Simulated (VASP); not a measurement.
# TaTeSe in VASP: single point with PBE+D3(BJ)

Aim: the single point of TaTeSe with PBE+D3(BJ).

All numbers are computed with VASP 6.6.1; they aren't measurements. Logs are shortened: lines on timing, memory, paths and dates and some standing lists are left out, and cuts for length are marked.

## (1) The cell of the first run

The cell holds a slab with vacuum, 6 atoms: a = 3.549 Å, b = 3.549 Å, c = 24.500 Å, α = 90.00°, β = 90.00°, γ = 120.00°.

## (2) Single point, PBE+D3(BJ) (layers slid over each other, then relaxed in part)

INCAR reads:

```
SYSTEM = TaTeSe
PREC = Accurate ; ENCUT = 400
EDIFF = 1E-6 ; ISMEAR = 0
SIGMA = 0.1 ; LREAL = .FALSE.
LASPH = .TRUE. ; NELM = 120
ALGO = Normal ; ISIF = 2
LWAVE = .FALSE. ; LCHARG = .FALSE.
LDIPOL = .TRUE. ; IDIPOL = 3
DIPOL = 0.5 0.5 0.400 ; GGA = PE
IVDW = 12 ; NBANDS = 32
GGA_COMPAT = .FALSE. ; NELMDL = -8
```

KPOINTS reads:

```
regular mesh
0
G
  9 9 1
  0 0 0
```

POSCAR reads:

```
TaTeSe
1.0
    3.5491653202      0.0000000000      0.0000000000
   -1.7745826601      3.0736673295      0.0000000000
    0.0000000000      0.0000000000     24.5004426523
Ta Se Te
2 2 2
Direct
    0.0000000000      0.0000000000      0.2615346248
   -0.3333333333      0.5000000000      0.5457919404
    0.3333333333      0.6666666667      0.3265224380
    0.0000000000      1.1666666667      0.6113482621
    0.6666666667      0.3333333333      0.1836701509
    0.3333333333      0.8333333333      0.4682790907
```

Potentials or basis: VASP PAW PBE potentials, release 64 (Ta_pv, Se, Te).

Command:

```bash
cat potpaw_PBE.64/Ta_pv/POTCAR potpaw_PBE.64/Se/POTCAR potpaw_PBE.64/Te/POTCAR > POTCAR
mpirun -np 1 vasp_std > vasp.out
```

OUTCAR:

```text
SYSTEM = TaTeSe
   PREC = Accurate
   ENCUT = 400
   EDIFF = 1E-6
   ISMEAR = 0
   LREAL = .FALSE.
   LASPH = .TRUE.
   NELM = 120
   ISIF = 2
   GGA = PE
   IVDW = 12
   NELMDL = -8
 IVDW          = 12

 ion  position               nearest neighbor table
   1  0.000  0.000  0.262-   3 2.60   3 2.60   3 2.60   5 2.80   5 2.80   5 2.80
   2  0.667  0.500  0.546-   4 2.60   4 2.60   4 2.60   6 2.79   6 2.79   6 2.79
   3  0.333  0.667  0.327-   1 2.60   1 2.60   1 2.60
   4  0.000  0.167  0.611-   2 2.60   2 2.60   2 2.60
   5  0.667  0.333  0.184-   1 2.80   1 2.80   1 2.80
   6  0.333  0.833  0.468-   2 2.79   2 2.79   2 2.79

  LATTYP: Found a hexagonal cell.
 ALAT       =     3.5491653202
 C/A-ratio  =     6.9031562190

  Lattice vectors:

 A1 = (   3.5491653202,   0.0000000000,   0.0000000000)
 A2 = (  -1.7745826601,   3.0736673295,   0.0000000000)
 A3 = (   0.0000000000,   0.0000000000,  24.5004426523)

Analysis of symmetry for initial positions (statically):
=====================================================================
 Subroutine PRICEL returns:
 Original cell was already a primitive cell.

 Routine SETGRP: Setting up the symmetry group for a
 hexagonal supercell.

 Subroutine GETGRP returns: Found  1 space group operations
 (whereof  1 operations were pure point group operations)
 out of a pool of 24 trial point group operations.

The static configuration has the point symmetry C_1 .

Analysis of symmetry for dynamics (positions and initial velocities):
=====================================================================
 Subroutine PRICEL returns:
 Original cell was already a primitive cell.

 Routine SETGRP: Setting up the symmetry group for a
 hexagonal supercell.

 Subroutine GETGRP returns: Found  1 space group operations
 (whereof  1 operations were pure point group operations)
 out of a pool of 24 trial point group operations.

The dynamic configuration has the point symmetry C_1 .

 Subroutine INISYM returns: Found  1 space group operations
 (whereof  1 operations are pure point group operations),
 and found     1 'primitive' translations

----------------------------------------------------------------------------------------

                                     Primitive cell

  volume of cell :     267.2742

  direct lattice vectors                    reciprocal lattice vectors
     3.549165320  0.000000000  0.000000000     0.281756388  0.162672126  0.000000000
    -1.774582660  3.073667330  0.000000000     0.000000000  0.325344253  0.000000000
     0.000000000  0.000000000 24.500442652     0.000000000  0.000000000  0.040815589

  length of vectors
     3.549165320  3.549165320 24.500442652     0.325344253  0.325344253  0.040815589

  position of ions in fractional coordinates (direct lattice)
     0.000000000  0.000000000  0.261534625
     0.666666667  0.500000000  0.545791940
     0.333333333  0.666666667  0.326522438
     0.000000000  0.166666667  0.611348262
     0.666666667  0.333333333  0.183670151
     0.333333333  0.833333333  0.468279091

  ion indices of the primitive-cell ions
   primitive index   ion index
                 1           1
                 2           2
                 3           3
                 4           4
                 5           5
                 6           6

----------------------------------------------------------------------------------------

 KPOINTS: regular mesh

Automatic generation of k-mesh.
 Grid dimensions read from file:
 generate k-points for:    9    9    1

 Generating k-lattice:

  Cartesian coordinates                     Fractional coordinates (reciprocal lattice)
     0.031306265  0.018074681  0.000000000     0.111111111 -0.000000000  0.000000000
     0.000000000  0.036149361  0.000000000     0.000000000  0.111111111  0.000000000
     0.000000000  0.000000000  0.040815589     0.000000000  0.000000000  1.000000000

  Length of vectors
     0.036149361  0.036149361  0.040815589

  Shift w.r.t. Gamma in fractional coordinates (k-lattice)
     0.000000000  0.000000000  0.000000000

 Subroutine IBZKPT returns following result:
 ===========================================

 Found     41 irreducible k-points:

 Following reciprocal coordinates:
            Coordinates               Weight
  0.000000  0.000000  0.000000      1.000000
  0.111111  0.000000  0.000000      2.000000
  0.000000  0.111111  0.000000      2.000000
 -0.111111  0.111111  0.000000      2.000000
  0.222222  0.000000  0.000000      2.000000
  0.000000  0.222222  0.000000      2.000000
[... 16 lines left out ...]
  0.333333  0.111111  0.000000      2.000000
 -0.111111  0.444444  0.000000      2.000000
 [... further k-points ...]
   k-points           NKPTS =     41   k-points in BZ     NKDIM =     41   number of bands    NBANDS=     32
   number of dos      NEDOS =    301   number of ions     NIONS =      6
   total plane-waves  NPLWV =  92160
   dimension x,y,z NGX =    24 NGY =   24 NGZ =  160
   dimension x,y,z NGXF=    48 NGYF=   48 NGZF=  320
   ions per type =               2   2   2
   NGX,Y,Z   is equivalent  to a cutoff of  11.24, 11.24, 10.86 a.u.
   NGXF,Y,Z  is equivalent  to a cutoff of  22.48, 22.48, 21.71 a.u.
 SYSTEM =  TaTeSe
   PREC   = accura    normal or accurate (medium, high low for compatibility)
   ISTART =      0    job   : 0-new  1-cont  2-samecut
   ICHARG =      2    charge: 1-file 2-atom 10-const
   ISPIN  =      1    spin polarized calculation?
   LNONCOLLINEAR =      F non collinear calculations
   LSORBIT =      F    spin-orbit coupling
   LASPH  =      T    aspherical Exc in radial PAW
   ENCUT  =  400.0 eV  29.40 Ry    5.42 a.u.   5.79  5.79 39.95*2*pi/ulx,y,z
   NELM   =    120;   NELMIN=  2; NELMDL= -8     # of ELM steps
   EDIFF  = 0.1E-05   stopping-criterion for ELM
   LREAL  =      F    real-space projection
   EDIFFG = 0.1E-04   stopping-criterion for IOM
   NSW    =      0    number of steps for IOM
   IBRION =     -1    ionic relax: 0-MD 1-quasi-New 2-CG
   NFREE  =      0    steps in history (QN), initial steepest desc. (CG)
   ISIF   =      2    stress and relaxation
   ISYM   =      2    0-nonsym 1-usesym 2-fastsym
   POTIM  = 0.5000    time-step for ionic-motion
   TEBEG  =    0.0;   TEEND  =   0.0 temperature during run
   PSTRESS=    0.0 pullay stress
   NELECT =      46.0000    total number of electrons
   NUPDOWN=      -1.0000    fix difference up-down
   EMIN   =  10.00;   EMAX   =-10.00  energy-range for DOS
   EFERMI =   0.00;   METHOD = LEGACY
   ISMEAR =     0;   SIGMA  =   0.10  broadening in eV -4-tet -1-fermi 0-gaus
   EFERMI_NEDOS =   21; number of points for ismear=-14 and -15
   IALGO  =     38    algorithm
   IMIX   =      4    mixing-type and parameters
     AMIX     =   0.40;   BMIX     =  1.00
     AMIX_MAG =   1.60;   BMIX_MAG =  1.00
  volume/ion in A,a.u.               =      44.55       300.61
  Fermi-wavevector in a.u.,A,eV,Ry     =   0.910630  1.720840 11.282581  0.829246
  Thomas-Fermi vector in A             =   2.034814
   LORBIT       =      0    0 simple, 1 ext, 2 COOP (PROOUT), +10 PAW based schemes
   GGA     = PE    functional components
   LHFCALC =     F    Hartree Fock is set to
   AEXX    =    0.0000 exact exchange contribution
   IVDW    =    12    specifies the selected vdW correction
   LEPSILON=     F    determine dielectric tensor
   LRPA    =     F    only Hartree local field effects (RPA)
 non-spin polarized calculation
 Gauss-broadening in eV      SIGMA  =   0.10
  energy-cutoff  :      400.00
  volume of cell :      267.27
 maximum number of plane-waves:      4879
   NGX = 11   NGY = 11   NGZ = 79

 dipolmoment           0.000000      0.000000     -0.447551 electrons x Angstroem

 number of electron      46.0000010 magnetization

 dipolmoment           0.000000      0.000000      0.030149 electrons x Angstroem

 Free energy of the ion-electron system (eV)
  ---------------------------------------------------
  ext. energy  EPLUGINS =         0.00000000
  ---------------------------------------------------
  free energy    TOTEN  =       -40.07054709 eV

  energy without entropy =      -40.04555660  energy(sigma->0) =      -40.05805184

 E-fermi :   1.1362     XC(G=0):  -6.1693

 val. band max:        1.1213561043   @ k =   0.4444  -0.1111   0.0000
 cond. band min:       1.1577673020   @ k =  -0.4444   0.3333   0.0000
 fundamental gap:      0.0364111977
 Fermi energy:         1.1361948578

 k-point     1 :       0.0000    0.0000    0.0000
  band No.  band energies     occupation
      1     -34.0021      2.00000
      2     -33.9990      2.00000
      3     -33.9983      2.00000
      4     -33.9978      2.00000
      5     -33.9661      2.00000
      6     -33.9655      2.00000
[... 24 lines left out ...]
     31       5.1298      0.00000
     32       5.2166      0.00000

 k-point     2 :       0.1111    0.0000    0.0000
  band No.  band energies     occupation
      1     -34.0183      2.00000
      2     -34.0158      2.00000
      3     -34.0047      2.00000
      4     -34.0020      2.00000
      5     -33.9625      2.00000
      6     -33.9620      2.00000
[... 24 lines left out ...]
     31       4.9294      0.00000
     32       4.9913      0.00000

 k-point     3 :       0.0000    0.1111    0.0000
  band No.  band energies     occupation
      1     -34.0197      2.00000
      2     -34.0158      2.00000
      3     -34.0032      2.00000
      4     -34.0020      2.00000
      5     -33.9625      2.00000
      6     -33.9620      2.00000
[... 24 lines left out ...]
     31       4.9150      0.00000
     32       4.9696      0.00000

 k-point     4 :      -0.1111    0.1111    0.0000
  band No.  band energies     occupation
      1     -34.0172      2.00000
      2     -34.0154      2.00000
      3     -34.0058      2.00000
      4     -34.0024      2.00000
      5     -33.9625      2.00000
      6     -33.9620      2.00000
[... 24 lines left out ...]
     31       4.9227      0.00000
     32       4.9566      0.00000

 k-point     5 :       0.2222    0.0000    0.0000
  band No.  band energies     occupation
      1     -34.0629      2.00000
      2     -34.0602      2.00000
      3     -34.0152      2.00000
      4     -34.0124      2.00000
      5     -33.9534      2.00000
      6     -33.9529      2.00000
[... 584 lines left out ...]
     31       4.8498      0.00000
     32       5.1477      0.00000

 k-point    22 :       0.3333   -0.1111    0.0000
  band No.  band energies     occupation
      1     -34.0907      2.00000
      2     -34.0885      2.00000
      3     -34.0295      2.00000
      4     -34.0259      2.00000
      5     -33.9463      2.00000
      6     -33.9459      2.00000
[... 24 lines left out ...]
     31       4.8302      0.00000
     32       5.1347      0.00000

 k-point    23 :       0.3333    0.1111    0.0000
  band No.  band energies     occupation
      1     -34.1298      2.00000
      2     -34.1264      2.00000
      3     -34.0413      2.00000
      4     -34.0387      2.00000
      5     -33.9379      2.00000
      6     -33.9375      2.00000
[... 24 lines left out ...]
     31       5.0578      0.00000
     32       5.2234      0.00000

 k-point    24 :      -0.1111    0.4444    0.0000
  band No.  band energies     occupation
      1     -34.1306      2.00000
      2     -34.1262      2.00000
      3     -34.0405      2.00000
      4     -34.0389      2.00000
      5     -33.9379      2.00000
      6     -33.9375      2.00000
[... 24 lines left out ...]
     31       5.0215      0.00000
     32       5.3271      0.00000

 [... further k-points ...]

------------------------ aborting loop because EDIFF is reached ----------------------------------------

 vacuum level on the upper side and lower side of the slab       (xc-potential included)        -0.433        -0.933

 Edisp (eV)   -2.38292

 E8    (eV) :    -1.1409

  FORCE on cell =-STRESS in cart. coord.  units (eV):
  Direction    XX          YY          ZZ          XY          YZ          ZX
  --------------------------------------------------------------------------------------
  -------------------------------------------------------------------------------------
  Total      -0.49019    -0.53931     0.14213    -0.03777     0.16492    -0.08677
  in kB      -2.93847    -3.23289     0.85199    -0.22642     0.98862    -0.52017
  external pressure =       -1.77 kB  Pullay stress =        0.00 kB

 VOLUME and BASIS-vectors are now :
 -----------------------------------------------------------------------------
  energy-cutoff  :      400.00
  volume of cell :      267.27
      direct lattice vectors                 reciprocal lattice vectors
     3.549165320  0.000000000  0.000000000     0.281756388  0.162672126  0.000000000
    -1.774582660  3.073667330  0.000000000     0.000000000  0.325344253  0.000000000
     0.000000000  0.000000000 24.500442652     0.000000000  0.000000000  0.040815589

 POSITION                                       TOTAL-FORCE (eV/Angst)
 -----------------------------------------------------------------------------------
      0.00000      0.00000      6.40771        -0.002158      0.001366     -0.006450
      1.47882      1.53683     13.37214        -0.007100      0.017584     -0.005998
     -0.00000      2.04911      7.99994         0.032445     -0.056035      0.026117
     -0.29576      0.51228     14.97830         0.002094     -0.005736      0.025426
      1.77458      1.02456      4.50000        -0.003120      0.005499     -0.018984
     -0.29576      2.56139     11.47305        -0.022161      0.037323     -0.020111
 -----------------------------------------------------------------------------------
    total drift:                                0.000031      0.000217     -0.000417

  FREE ENERGIE OF THE ION-ELECTRON SYSTEM (eV)
  ---------------------------------------------------
  free  energy   TOTEN  =       -42.4534700398 eV

  energy  without entropy=      -42.4284795498  energy(sigma->0) =      -42.44097479

 vacuum level on the upper side and lower side of the slab         5.296         4.792
```

It took 8.5 min on 1 thread of Intel Xeon 8481C, shared host; peak memory 0.43 GiB.

Results:

* Free energy: -42.4535 eV
* Largest force: 0.070 eV/Å
* Band gap on the k mesh: zero (bands 23 and 24 overlap by 2.00 eV)
* Dispersion energy per atom: -0.397 eV

Forces in eV/Å, atoms in the order of the input:
```
Ta  -0.002  0.001 -0.006
Ta  -0.007  0.018 -0.006
Se   0.032 -0.056  0.026
Se   0.002 -0.006  0.025
Te  -0.003  0.005 -0.019
Te  -0.022  0.037 -0.020
```

Caveat: the cell differs from its parent crystal (layers slid over each other, then relaxed in part); spin-orbit coupling is left out, which moves the levels of the heavy elements.

The gap in the log of VASP goes by the Fermi energy; the results here count the filled bands.